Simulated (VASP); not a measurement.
# Ge (Fmmm) in VASP: further runs

Runs on Ge. Level: r2SCAN. Tasks: single point.

All numbers are computed with VASP 6.6.1; they aren't measurements. Logs are shortened: lines on timing, memory, paths and dates and some standing lists are left out, and cuts for length are marked.

## (1) The cell of the first run

Symmetry: Fmmm, No. 69, orthorhombic system. Conventional cell: a = 5.261 Å, b = 5.771 Å, c = 10.231 Å, α = 90.00°, β = 90.00°, γ = 90.00°. Ge (site symmetry mm2) has 12 Ge at 2.71 to 3.69 Å within 3.7 Å. Within 3.4 Å of Ge (site symmetry m2m) lie 8 Ge at 2.61 to 3.17 Å.

## (2) Single point, r2SCAN

Input file POSCAR:

```
Ge
1.0
    0.0000000000      2.8857400000      5.1156600000
    2.6305000000      0.0000000000      5.1156600000
    2.6305000000      2.8857400000      0.0000000000
Ge
4
Direct
    0.7818700000      0.7818700000      0.2181300000
    0.2181300000      0.2181300000      0.7818700000
    0.2735100000      0.7264900000      0.2735100000
    0.7264900000      0.2735100000      0.7264900000
```

Input file INCAR.step1:

```
SYSTEM = Ge
PREC = Accurate ; ENCUT = 520
ISMEAR = 0 ; SIGMA = 0.1
LREAL = .False. ; LASPH = .True.
NELM = 100 ; NBANDS = 36
GGA = PE ; ALGO = Normal
EDIFF = 1E-4 ; LWAVE = .True.
LCHARG = .False.
```

Input file INCAR.step2:

```
SYSTEM = Ge
PREC = Accurate ; ENCUT = 520
EDIFF = 1E-6 ; ISMEAR = 0
SIGMA = 0.1 ; LREAL = .False.
LASPH = .True. ; NELM = 100
ALGO = Normal ; ISIF = 2
LWAVE = .False. ; LCHARG = .False.
METAGGA = R2SCAN ; LMIXTAU = .True.
NBANDS = 36 ; ISTART = 1
```

Input file KPOINTS:

```
regular mesh
0
Gamma
  6 6 6
  0 0 0
```

Potentials or basis: VASP PAW PBE potentials, release 64 (Ge_d).

On the command line:

```
> cat potpaw_PBE.64/Ge_d/POTCAR > POTCAR
> cp INCAR.step1 INCAR
> mpirun -np 1 vasp_std > vasp.out
> cp INCAR.step2 INCAR
> mpirun -np 1 vasp_std > vasp.out
```

OUTCAR:

```text
SYSTEM = Ge
   PREC = Accurate
   ENCUT = 520
   EDIFF = 1E-6
   ISMEAR = 0
   LREAL = .False.
   LASPH = .True.
   NELM = 100
   ISIF = 2
   METAGGA = R2SCAN
   ISTART = 1

 ion  position               nearest neighbor table
   1  0.782  0.782  0.218-   2 2.71   2 2.71   3 2.73   4 2.73
   2  0.218  0.218  0.782-   1 2.71   1 2.71   3 2.73   4 2.73
   3  0.274  0.726  0.274-   4 2.61   4 2.64   4 2.64   2 2.73   1 2.73
   4  0.726  0.274  0.726-   3 2.61   3 2.64   3 2.64   2 2.73   1 2.73

  LATTYP: Found a face centered orthorhombic cell.
 ALAT       =     5.2610000000
 B/A-ratio  =     1.0970309827
 C/A-ratio  =     1.9447481467

  Lattice vectors:

 A1 = (   0.0000000000,   2.8857400000,   5.1156600000)
 A2 = (   2.6305000000,   0.0000000000,   5.1156600000)
 A3 = (   2.6305000000,   2.8857400000,   0.0000000000)

Analysis of symmetry for initial positions (statically):
=====================================================================
 Subroutine PRICEL returns:
 Original cell was already a primitive cell.

 Routine SETGRP: Setting up the symmetry group for a
 face centered orthorhombic supercell.

 Subroutine GETGRP returns: Found  8 space group operations
 (whereof  8 operations were pure point group operations)
 out of a pool of  8 trial point group operations.

The static configuration has the point symmetry D_2h.

Analysis of symmetry for dynamics (positions and initial velocities):
=====================================================================
 Subroutine PRICEL returns:
 Original cell was already a primitive cell.

 Routine SETGRP: Setting up the symmetry group for a
 face centered orthorhombic supercell.

 Subroutine GETGRP returns: Found  8 space group operations
 (whereof  8 operations were pure point group operations)
 out of a pool of  8 trial point group operations.

The dynamic configuration has the point symmetry D_2h.

 Subroutine INISYM returns: Found  8 space group operations
 (whereof  8 operations are pure point group operations),
 and found     1 'primitive' translations

----------------------------------------------------------------------------------------

                                     Primitive cell

  volume of cell :      77.6653

[... 82 lines left out ...]
 SYSTEM =  Ge
   PREC   = accura    normal or accurate (medium, high low for compatibility)
   ISTART =      1    job   : 0-new  1-cont  2-samecut
   ICHARG =      0    charge: 1-file 2-atom 10-const
   ISPIN  =      1    spin polarized calculation?
   LNONCOLLINEAR =      F non collinear calculations
   LSORBIT =      F    spin-orbit coupling
   LASPH  =      T    aspherical Exc in radial PAW
   ENCUT  =  520.0 eV  38.22 Ry    6.18 a.u.  10.92 10.70  7.26*2*pi/ulx,y,z
   NELM   =    100;   NELMIN=  2; NELMDL=  0     # of ELM steps
   EDIFF  = 0.1E-05   stopping-criterion for ELM
   LREAL  =      F    real-space projection
[... 7 lines left out ...]
   TEBEG  =    0.0;   TEEND  =   0.0 temperature during run
   PSTRESS=    0.0 pullay stress
   NELECT =      56.0000    total number of electrons
   NUPDOWN=      -1.0000    fix difference up-down
   EMIN   =  10.00;   EMAX   =-10.00  energy-range for DOS
   EFERMI =   0.00;   METHOD = LEGACY
   ISMEAR =     0;   SIGMA  =   0.10  broadening in eV -4-tet -1-fermi 0-gaus
   EFERMI_NEDOS =   21; number of points for ismear=-14 and -15
   IALGO  =     38    algorithm
   IMIX   =      4    mixing-type and parameters
     AMIX     =   0.40;   BMIX     =  1.00
     AMIX_MAG =   1.60;   BMIX_MAG =  1.00
  volume/ion in A,a.u.               =      19.42       131.03
  Fermi-wavevector in a.u.,A,eV,Ry     =   1.468008  2.774133 29.321205  2.155048
  Thomas-Fermi vector in A             =   2.583557
   LORBIT       =      0    0 simple, 1 ext, 2 COOP (PROOUT), +10 PAW based schemes
   METAGGA = R2SCAN    functional components
   LHFCALC =     F    Hartree Fock is set to
   AEXX    =    0.0000 exact exchange contribution
   IVDW    =     0    specifies the selected vdW correction
   LEPSILON=     F    determine dielectric tensor
   LRPA    =     F    only Hartree local field effects (RPA)
 non-spin polarized calculation
 Gauss-broadening in eV      SIGMA  =   0.10
  energy-cutoff  :      520.00
  volume of cell :       77.67
 maximum number of plane-waves:      2116
 NGX is ok and might be reduce to    48

 number of electron      55.9999999 magnetization

 Free energy of the ion-electron system (eV)
  ---------------------------------------------------
  ext. energy  EPLUGINS =         0.00000000
  ---------------------------------------------------
  free energy    TOTEN  =       -53.99782317 eV

  energy without entropy =      -53.98880319  energy(sigma->0) =      -53.99331318

 E-fermi :   6.2602     XC(G=0): -12.1032

 val. band max:        6.2078463796   @ k =   0.5000  -0.3333   0.1667
 cond. band min:       6.2844613696   @ k =  -0.3333  -0.0000   0.1667
 fundamental gap:      0.0766149900
 Fermi energy:         6.2602178837

 k-point     1 :       0.0000    0.0000    0.0000
  band No.  band energies     occupation
      1     -19.3047      2.00000
      2     -19.2486      2.00000
      3     -19.2155      2.00000
      4     -19.2031      2.00000
      5     -19.1970      2.00000
      6     -19.1947      2.00000
[... 925 lines left out ...]
     35      12.8469      0.00000
     36      13.2767      0.00000

 [... further k-points ...]

------------------------ aborting loop because EDIFF is reached ----------------------------------------

  FORCE on cell =-STRESS in cart. coord.  units (eV):
  Direction    XX          YY          ZZ          XY          YZ          ZX
  --------------------------------------------------------------------------------------
  -------------------------------------------------------------------------------------
  Total       -0.3964280     -1.4245595     -1.4514913      0.0000000      0.0000000      0.0000000
  in kB       -8.1780111    -29.3875918    -29.9431753      0.0000000      0.0000000      0.0000000
  external PRESSURE =     -22.5029261 kB  Pullay stress =       0.0000000 kB

 VOLUME and BASIS-vectors are now :
 -----------------------------------------------------------------------------
  energy-cutoff  :      520.00
  volume of cell :       77.67
      direct lattice vectors                 reciprocal lattice vectors
     0.000000000  2.885740000  5.115660000    -0.190077932  0.173265783  0.097739099
     2.630500000  0.000000000  5.115660000     0.190077932 -0.173265783  0.097739099
     2.630500000  2.885740000  0.000000000     0.190077932  0.173265783 -0.097739099

 POSITION                                       TOTAL-FORCE (eV/Angst)
 -----------------------------------------------------------------------------------
      2.63050      2.88574      7.99956         0.000000      0.000000      0.079298
      2.63050      2.88574      2.23176         0.000000      0.000000     -0.079298
      2.63050      1.57856      5.11566         0.000000     -0.023051     -0.000000
      2.63050      4.19292      5.11566         0.000000      0.023051     -0.000000
 -----------------------------------------------------------------------------------
    total drift:                                0.000000      0.000000      0.000000

  FREE ENERGIE OF THE ION-ELECTRON SYSTEM (eV)
  ---------------------------------------------------
  free  energy   TOTEN  =       -53.9978231743 eV

  energy  without entropy=      -53.9888031917  energy(sigma->0) =      -53.99331318
```

It took 6.7 min on 1 thread of Intel Xeon Platinum 8375C at 2.90GHz (Ice Lake), shared host; peak memory 0.31 GiB.

What came out:

```yaml
Free_energy: -53.9978 eV
Pressure: -2.3 GPa
Largest_force: 0.079 eV/Å
Band_gap_on_the_k_mesh: zero (bands 28 and 29 overlap by 3.49 eV)
```

Forces in eV/Å, atoms in the order of the input:
```
Ge   0.000  0.000  0.079
Ge   0.000  0.000 -0.079
Ge   0.000 -0.023  0.000
Ge   0.000  0.023  0.000
```

Levels at points of the mesh, in eV from the Fermi level:
```csv
k point,band 24,band 25,band 26,band 27,band 28,band 29,band 30,band 31,band 32,band 33
"(0.00, 0.00, 0.00)",-3.91,-2.94,-2.60,-2.22,-2.09,-1.80,3.27,4.13,4.22,6.51
"(0.50, 0.00, 0.00)",-7.40,-2.08,-1.78,-0.96,0.69,0.91,1.24,2.51,2.61,3.64
"(0.50, 0.50, 0.00)",-4.71,-2.37,-2.02,-0.32,0.51,1.11,1.22,1.95,2.82,5.30
"(0.50, 0.00, 0.50)",-7.73,-4.86,-4.32,-3.37,-2.79,-1.35,-0.86,3.71,4.99,7.46
"(0.00, 0.50, 0.50)",-6.44,-5.99,-5.54,-3.57,-2.30,-2.06,3.13,3.89,4.22,6.20
```

Caveat: the PAW data sets were made with another functional, which shifts forces and pressure a little.

## (3) Single point, r2SCAN

This run uses another cell than the first one, of 20.19 Å³/atom.

Input file POSCAR:

```
Ge
1.0
    0.0000000000      2.9237146180      5.1829790357
    2.6651158117      0.0000000000      5.1829790357
    2.6651158117      2.9237146180      0.0000000000
Ge
4
Direct
    0.7818700000      0.7818700000      0.2181300000
    0.2181300000      0.2181300000      0.7818700000
    0.2735100000      0.7264900000      0.2735100000
    0.7264900000      0.2735100000      0.7264900000
```

Input file INCAR.step1:

```
PREC = Accurate ; ENCUT = 520
ISMEAR = 0 ; SIGMA = 0.1
LREAL = False ; LASPH = True
NELM = 60 ; NBANDS = 36
GGA = PE ; ALGO = Normal
EDIFF = 1E-4 ; LWAVE = True
LCHARG = False
```

Input file INCAR.step2:

```
PREC = Accurate ; ENCUT = 520
EDIFF = 1E-7 ; ISMEAR = 0
SIGMA = 0.1 ; LREAL = False
LASPH = True ; NELM = 60
ALGO = Normal ; ISIF = 2
LWAVE = False ; LCHARG = False
METAGGA = R2SCAN ; LMIXTAU = True
NBANDS = 36 ; ISTART = 1
```

Input file KPOINTS:

```
Automatic mesh
0
Gamma
  6 6 6
```

Potentials or basis: VASP PAW PBE potentials, release 64 (Ge_d).

On the command line:

```
> cat potpaw_PBE.64/Ge_d/POTCAR > POTCAR
> cp INCAR.step1 INCAR
> mpirun -np 1 vasp_std > vasp.out
> cp INCAR.step2 INCAR
> mpirun -np 1 vasp_std > vasp.out
```

Wall time 8.3 min (1 thread of Intel Xeon Platinum 8375C at 2.90GHz (Ice Lake), shared host); peak memory 0.31 GiB.

Results (log left out):

- Free energy: -53.9315 eV
- Pressure: -4.6 GPa
- Largest force: 0.111 eV/Å
- Band gap on the k mesh: zero (bands 28 and 29 overlap by 3.30 eV)

Forces in eV/Å, atoms in the order of the input:
```
Ge   0.000  0.000  0.111
Ge   0.000  0.000 -0.111
Ge   0.000 -0.040  0.000
Ge   0.000  0.040  0.000
```

Stress tensor (GPa, compression positive):
```
-3.48  0.00  0.00
 0.00 -5.26  0.00
 0.00  0.00 -5.06
```

Levels at points of the mesh, in eV from the Fermi level:
| k point | band 26 | band 27 | band 28 | band 29 | band 30 | band 31 |
| --- | --- | --- | --- | --- | --- | --- |
| (0.00, 0.00, 0.00) | -2.48 | -2.11 | -1.98 | -1.71 | 3.35 | 4.08 |
| (0.50, 0.00, 0.00) | -1.70 | -0.89 | 0.70 | 0.93 | 1.28 | 2.39 |
| (0.50, 0.50, 0.00) | -1.91 | -0.30 | 0.39 | 1.08 | 1.09 | 1.91 |
| (0.50, 0.00, 0.50) | -4.11 | -3.26 | -2.70 | -1.23 | -0.75 | 3.53 |
| (0.00, 0.50, 0.50) | -5.29 | -3.62 | -2.18 | -1.96 | 3.20 | 3.79 |

Caveat: the cell stands under tension; the PAW data sets were made with another functional, which shifts forces and pressure a little.

The gap in the log of VASP goes by the Fermi energy; the results here count the filled bands.